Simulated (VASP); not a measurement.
# CaHfCl8 (a cell with a defect) in VASP: single point with PBE

Aim: the single point of CaHfCl8 (a cell with a defect) with PBE.

All numbers are computed with VASP 6.6.1; they aren't measurements. Logs are shortened: lines on timing, memory, paths and dates and some standing lists are left out, and cuts for length are marked.

## Step 1: The cell of the first run

The cell holds a defect, 10 atoms: a = 6.406 Å, b = 7.165 Å, c = 6.458 Å, α = 91.63°, β = 110.20°, γ = 91.32°.

## Step 2: Single point, PBE

Contents of POSCAR:

```
CaHfCl8
1.0
    6.4051200000     -0.0730430000     -0.0971600000
   -0.0851650000      7.1627000000     -0.1413680000
   -2.1386210000     -0.0889430000      6.0927740000
Hf Ca Cl
1 1 8
Direct
    0.4888370000      0.3353390000      0.2516990000
    0.5019220000      0.6602070000      0.7540680000
    0.2717010000      0.6044000000      0.0002300000
    0.7217130000      0.6034570000      0.4904600000
    0.7251340000      0.3935420000      0.9942670000
    0.2757740000      0.3967470000      0.4973800000
    0.2427310000      0.1404150000      0.0200260000
    0.7577800000      0.1324050000      0.4788180000
    0.7653220000      0.8598080000      0.9786270000
    0.2477580000      0.8600750000      0.5203220000
```

Contents of INCAR.step1:

```
PREC = Accurate ; ENCUT = 520
EDIFF = 1E-6 ; ISMEAR = -1
SIGMA = 0.1 ; LREAL = F
LASPH = T ; NELM = 100
ALGO = Fast ; ISIF = 2
LWAVE = F ; LCHARG = T
LMAXMIX = 4 ; GGA = PE
NBANDS = 49
```

Contents of KPOINTS.step1:

```
Automatic mesh
0
Gamma
  3 3 3
  0.5 0 0
```

Contents of INCAR.step2:

```
PREC = Accurate ; ENCUT = 520
EDIFF = 1E-6 ; ISMEAR = -5
SIGMA = 0.1 ; LREAL = F
LASPH = T ; NELM = 100
ALGO = Fast ; ISIF = 2
LWAVE = F ; LCHARG = F
LMAXMIX = 4 ; GGA = PE
LORBIT = 11 ; NEDOS = 1001
ICHARG = 11
```

Contents of KPOINTS.step2:

```
Automatic mesh
0
Gamma
  5 5 5
```

Potentials or basis: VASP PAW PBE potentials, release 64 (Hf_pv, Ca_sv, Cl).

Started as:

```
$ cat potpaw_PBE.64/Hf_pv/POTCAR potpaw_PBE.64/Ca_sv/POTCAR potpaw_PBE.64/Cl/POTCAR > POTCAR
$ cp INCAR.step1 INCAR
$ cp KPOINTS.step1 KPOINTS
$ mpirun -np 1 vasp_std > vasp.out
$ cp INCAR.step2 INCAR
$ cp KPOINTS.step2 KPOINTS
$ mpirun -np 1 vasp_std > vasp.out
```

OUTCAR:

```text
PREC = Accurate
   ENCUT = 520
   EDIFF = 1E-6
   ISMEAR = -5
   LREAL = F
   LASPH = T
   NELM = 100
   ISIF = 2
   GGA = PE
   LORBIT = 11
   ICHARG = 11

 ion  position               nearest neighbor table
   1  0.489  0.335  0.252-   7 2.20   8 2.39   6 2.46   4 2.53   5 2.64   3 2.65
   2  0.502  0.660  0.754-   9 2.25  10 2.35   6 2.54   3 2.55   4 2.59   5 2.62
   3  0.272  0.604  0.000-   2 2.55   1 2.65
   4  0.722  0.603  0.490-   1 2.53   2 2.59
   5  0.725  0.394  0.994-   2 2.62   1 2.64
   6  0.276  0.397  0.497-   1 2.46   2 2.54
   7  0.243  0.140  0.020-   1 2.20
   8  0.758  0.132  0.479-   1 2.39
   9  0.765  0.860  0.979-   2 2.25
  10  0.248  0.860  0.520-   2 2.35

  LATTYP: Found a triclinic cell.
 ALAT       =     6.4578251489
 B/A-ratio  =     1.6337396528
 C/A-ratio  =     1.1094448920
 COS(alpha) =     0.0034570676
 COS(beta)  =     0.0284487551
 COS(gamma) =     0.8217365672

  Lattice vectors:

 A1 = (  -2.1386210000,  -0.0889430000,   6.0927740000)
 A2 = (  -8.5437410000,  -0.0159000000,   6.1899340000)
 A3 = (   0.0851650000,  -7.1627000000,   0.1413680000)

Analysis of symmetry for initial positions (statically):
=====================================================================
 Subroutine PRICEL returns:
 Original cell was already a primitive cell.

 Routine SETGRP: Setting up the symmetry group for a
 triclinic supercell.

 Subroutine GETGRP returns: Found  1 space group operations
 (whereof  1 operations were pure point group operations)
 out of a pool of  2 trial point group operations.

The static configuration has the point symmetry C_1 .

Analysis of symmetry for dynamics (positions and initial velocities):
=====================================================================
 Subroutine PRICEL returns:
 Original cell was already a primitive cell.

 Routine SETGRP: Setting up the symmetry group for a
 triclinic supercell.

 Subroutine GETGRP returns: Found  1 space group operations
 (whereof  1 operations were pure point group operations)
 out of a pool of  2 trial point group operations.

The dynamic configuration has the point symmetry C_1 .

 Subroutine INISYM returns: Found  1 space group operations
 (whereof  1 operations are pure point group operations),
 and found     1 'primitive' translations

----------------------------------------------------------------------------------------

                                     Primitive cell

  volume of cell :     277.8944

  direct lattice vectors                    reciprocal lattice vectors
     6.405120000 -0.073043000 -0.097160000     0.156995377  0.002955164  0.055149994
    -0.085165000  7.162700000 -0.141368000     0.001632549  0.139683124  0.002612150
    -2.138621000 -0.088943000  6.092774000     0.002541447  0.003288132  0.165068924

  length of vectors
     6.406273297  7.164601125  6.457825149     0.166426570  0.139717084  0.165121229

  position of ions in fractional coordinates (direct lattice)
     0.488837000  0.335339000  0.251699000
     0.501922000  0.660207000  0.754068000
     0.271701000  0.604400000  0.000230000
     0.721713000  0.603457000  0.490460000
     0.725134000  0.393542000  0.994267000
     0.275774000  0.396747000  0.497380000
     0.242731000  0.140415000  0.020026000
     0.757780000  0.132405000  0.478818000
     0.765322000  0.859808000  0.978627000
     0.247758000  0.860075000  0.520322000

  ion indices of the primitive-cell ions
   primitive index   ion index
                 1           1
                 2           2
                 3           3
                 4           4
                 5           5
                 6           6
                 7           7
                 8           8
                 9           9
                10          10

----------------------------------------------------------------------------------------

 KPOINTS: Automatic mesh

Automatic generation of k-mesh.
 Grid dimensions read from file:
 generate k-points for:    5    5    5

 Generating k-lattice:

  Cartesian coordinates                     Fractional coordinates (reciprocal lattice)
     0.031399075  0.000591033  0.011029999     0.200000000  0.000000000  0.000000000
     0.000326510  0.027936625  0.000522430     0.000000000  0.200000000  0.000000000
     0.000508289  0.000657626  0.033013785     0.000000000  0.000000000  0.200000000

  Length of vectors
     0.033285314  0.027943417  0.033024246

  Shift w.r.t. Gamma in fractional coordinates (k-lattice)
     0.000000000  0.000000000  0.000000000

 TETIRR: Found    372 inequivalent tetrahedra from      750

 Subroutine IBZKPT returns following result:
 ===========================================

 Found     63 irreducible k-points:

 Following reciprocal coordinates:
            Coordinates               Weight
  0.000000  0.000000  0.000000      1.000000
  0.200000  0.000000  0.000000      2.000000
  0.400000 -0.000000  0.000000      2.000000
  0.000000  0.200000 -0.000000      2.000000
  0.200000  0.200000  0.000000      2.000000
  0.400000  0.200000  0.000000      2.000000
[... 16 lines left out ...]
 -0.200000  0.200000  0.200000      2.000000
  0.000000  0.400000  0.200000      2.000000
 [... further k-points ...]
   k-points           NKPTS =     63   k-points in BZ     NKDIM =     63   number of bands    NBANDS=     45
   number of dos      NEDOS =   1001   number of ions     NIONS =     10
   total plane-waves  NPLWV = 124416
   dimension x,y,z NGX =    48 NGY =   54 NGZ =   48
   dimension x,y,z NGXF=    96 NGYF=  108 NGZF=   96
   ions per type =               1   1   8
   NGX,Y,Z   is equivalent  to a cutoff of  12.46, 12.53, 12.36 a.u.
   NGXF,Y,Z  is equivalent  to a cutoff of  24.91, 25.06, 24.71 a.u.
 SYSTEM =  unknown system
   PREC   = accura    normal or accurate (medium, high low for compatibility)
   ISTART =      0    job   : 0-new  1-cont  2-samecut
   ICHARG =     11    charge: 1-file 2-atom 10-const
   ISPIN  =      1    spin polarized calculation?
   LNONCOLLINEAR =      F non collinear calculations
   LSORBIT =      F    spin-orbit coupling
   LASPH  =      T    aspherical Exc in radial PAW
   ENCUT  =  520.0 eV  38.22 Ry    6.18 a.u.  11.91 13.32 12.01*2*pi/ulx,y,z
   NELM   =    100;   NELMIN=  2; NELMDL=  0     # of ELM steps
   EDIFF  = 0.1E-05   stopping-criterion for ELM
   LREAL  =      F    real-space projection
   EDIFFG = 0.1E-04   stopping-criterion for IOM
   NSW    =      0    number of steps for IOM
   IBRION =     -1    ionic relax: 0-MD 1-quasi-New 2-CG
   NFREE  =      0    steps in history (QN), initial steepest desc. (CG)
   ISIF   =      2    stress and relaxation
   ISYM   =      2    0-nonsym 1-usesym 2-fastsym
   POTIM  = 0.5000    time-step for ionic-motion
   TEBEG  =    0.0;   TEEND  =   0.0 temperature during run
   PSTRESS=    0.0 pullay stress
   NELECT =      76.0000    total number of electrons
   NUPDOWN=      -1.0000    fix difference up-down
   EMIN   =  10.00;   EMAX   =-10.00  energy-range for DOS
   EFERMI =   0.00;   METHOD = LEGACY
   ISMEAR =    -5;   SIGMA  =   0.10  broadening in eV -4-tet -1-fermi 0-gaus
   EFERMI_NEDOS =   21; number of points for ismear=-14 and -15
   IALGO  =     68    algorithm
   IMIX   =      4    mixing-type and parameters
     AMIX     =   0.40;   BMIX     =  1.00
     AMIX_MAG =   1.60;   BMIX_MAG =  1.00
  volume/ion in A,a.u.               =      27.79       187.53
  Fermi-wavevector in a.u.,A,eV,Ry     =   1.062640  2.008098 15.363745  1.129203
  Thomas-Fermi vector in A             =   2.198097
   LORBIT       =     11    0 simple, 1 ext, 2 COOP (PROOUT), +10 PAW based schemes
   GGA     = PE    functional components
   LHFCALC =     F    Hartree Fock is set to
   AEXX    =    0.0000 exact exchange contribution
   IVDW    =     0    specifies the selected vdW correction
   LEPSILON=     F    determine dielectric tensor
   LRPA    =     F    only Hartree local field effects (RPA)
 non-spin polarized calculation
 RMM-DIIS sequential band-by-band and
 Fermi weights with tetrahedron method with Bloechl corrections
  energy-cutoff  :      520.00
  volume of cell :      277.89
 maximum number of plane-waves:      7513

 number of electron      76.0000000 magnetization

 Free energy of the ion-electron system (eV)
  ---------------------------------------------------
  ext. energy  EPLUGINS =         0.00000000
  ---------------------------------------------------
  free energy    TOTEN  =       -38.66841828 eV

  energy without entropy =      -38.66841828  energy(sigma->0) =      -38.66841828

 E-fermi :  -0.9309     XC(G=0):  -8.0880

 val. band max:       -0.9232368360   @ k =  -0.2000  -0.0000   0.2000
 cond. band min:      -0.9381309759   @ k =   0.4000   0.4000   0.4000
 fundamental gap:     -0.0148941399
 Fermi energy:        -0.9309144716

 k-point     1 :       0.0000    0.0000    0.0000
  band No.  band energies     occupation
      1     -37.5535      2.00000
      2     -30.7265      2.00000
      3     -30.6716      2.00000
      4     -30.6315      2.00000
      5     -19.1253      2.00000
      6     -18.9163      2.00000
[... 37 lines left out ...]
     44       5.7765      0.00000
     45       6.4057      0.00000
[... 1063 lines left out ...]
      5     -19.1255      2.00000
      6     -18.9164      2.00000
[... 37 lines left out ...]
     44       5.8008      0.00000
     45       6.6925      0.00000

 [... further k-points ...]

------------------------ aborting loop because EDIFF is reached ----------------------------------------

  FORCE on cell =-STRESS in cart. coord.  units (eV):
  Direction    XX          YY          ZZ          XY          YZ          ZX
  --------------------------------------------------------------------------------------
  -------------------------------------------------------------------------------------
  Total        7.9547091     11.3157972      9.5581129      3.8008259      4.9808156      5.3028515
  in kB       45.8622188     65.2402950     55.1065114     21.9133478     28.7164816     30.5731527
  external PRESSURE =      55.4030084 kB  Pullay stress =       0.0000000 kB

 VOLUME and BASIS-vectors are now :
 -----------------------------------------------------------------------------
  energy-cutoff  :      520.00
  volume of cell :      277.89
      direct lattice vectors                 reciprocal lattice vectors
     6.405120000 -0.073043000 -0.097160000     0.156995377  0.002955164  0.055149994
    -0.085165000  7.162700000 -0.141368000     0.001632549  0.139683124  0.002612150
    -2.138621000 -0.088943000  6.092774000     0.002541447  0.003288132  0.165068924

 POSITION                                       TOTAL-FORCE (eV/Angst)
 -----------------------------------------------------------------------------------
      2.56421      2.34384      1.43864         1.534870      1.873427      1.039585
      1.54598      4.62513      4.45227        -0.656757     -2.371056     -0.624218
      1.68831      4.30927     -0.11044        -0.695551     -0.352662      1.016983
      3.52236      4.22604      2.83283         0.914478      0.114472     -0.570355
      2.48469      2.67742      5.93176        -0.150683     -0.741143      0.977900
      0.66887      2.77740      2.94754        -0.485414     -1.209563     -0.977128
      1.49993      0.98624      0.07858        -1.070539     -1.624218     -1.413231
      3.81839      0.85044      2.82499        -0.249487      0.174382     -0.294909
      2.73584      6.01560      5.76665         1.985228      2.453814      2.324549
      0.40090      6.09608      3.02455        -1.126144      1.682547     -1.479175
 -----------------------------------------------------------------------------------
    total drift:                               -0.077091     -0.076034     -0.059481

  FREE ENERGIE OF THE ION-ELECTRON SYSTEM (eV)
  ---------------------------------------------------
  free  energy   TOTEN  =       -38.6684182804 eV

  energy  without entropy=      -38.6684182804  energy(sigma->0) =      -38.66841828

 total charge

# of ion       s       p       d       tot
------------------------------------------
    1        0.318   6.532   1.432   8.282
    2        2.062   5.912   0.438   8.412
    3        1.606   3.532   0.000   5.138
    4        1.607   3.529   0.000   5.136
    5        1.607   3.469   0.000   5.076
    6        1.607   3.542   0.000   5.149
    7        1.615   3.557   0.000   5.172
    8        1.610   3.502   0.000   5.112
    9        1.619   3.426   0.000   5.044
   10        1.616   3.454   0.000   5.070
--------------------------------------------------
tot         15.268  40.453   1.870  57.591
```

Run time: 7.7 min. Hardware: 1 thread of Intel Xeon 6975P-C (Granite Rapids), shared host; peak memory 0.79 GiB.

Results:

```
Valence electrons inside the program's atomic spheres : Hf 8.28; Ca 8.41; Cl 5.14, 5.08, 5.15, 5.17, 5.11, 5.04, 5.07 (each value once)
```

Caveat: spin-orbit coupling is left out, which moves the levels of the heavy elements; tetrahedron occupations give inexact forces and stress in metals.
